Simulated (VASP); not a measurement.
The system is MnO2.

```xyz
6
Lattice="4.4000 0.0000 0.0000 0.0000 4.4000 0.0000 0.0000 0.0000 2.8700" Properties=species:S:1:pos:R:3 pbc="T T T"
Mn    0.0000    0.0000    0.0000
Mn    2.2000    2.2000    1.4350
O     1.3332    1.3332    0.0000
O     0.8668    3.5332    1.4350
O     3.0668    3.0668    0.0000
O     3.5332    0.8668    1.4350
```

Base run:

| Property | Result |
| --- | --- |
| Program | VASP 6.6.1 |
| Functional | r2SCAN |
| Potentials or basis | VASP PAW PBE potentials, release 64 (Mn_pv, O) |
| Cutoff | 660 eV |
| k mesh | 4 × 4 × 6 |
| Occupations | fermi-dirac, width 0.03 eV |
| Spin | collinear spin, antiferromagnetic start |
| Starting moments | [4.5, -4.5, 0.0, 0.0, 0.0, 0.0] μB |

Its results: pressure -2.8 GPa; net moment 0.00 μB per cell; site moments Mn +2.71, -2.71; O -0.04, +0.04 (each value once) μB; largest force 0.329 eV/Å.

Question: The run is repeated on the same cell with these changes: spin from collinear spin, antiferromagnetic start to collinear spin; moments at the start from [4.5, -4.5, 0.0, 0.0, 0.0, 0.0] to [4.5, 0.0, 0.0, 0.0, 0.0, 0.0]. What comes out?

Answer: Pressure -5.4 GPa; net moment -3.14 μB per cell; site moments Mn -2.75, -0.31; O -0.01, +0.01 (each value once) μB; largest force 0.832 eV/Å.

Caveats: some runs use coarse meshes; the PAW data sets were made with another functional, which shifts forces and pressure a little.

Of two timed runs behind this (r2SCAN single point; inputs of 6 atoms), the shorter needed 7.7 min of wall time and the longer 17 min, on one MPI rank of AMD EPYC 9755. Launch command: `mpirun -np 1 vasp_std > vasp.out`. The hosts were shared with other jobs, which can slow a run.
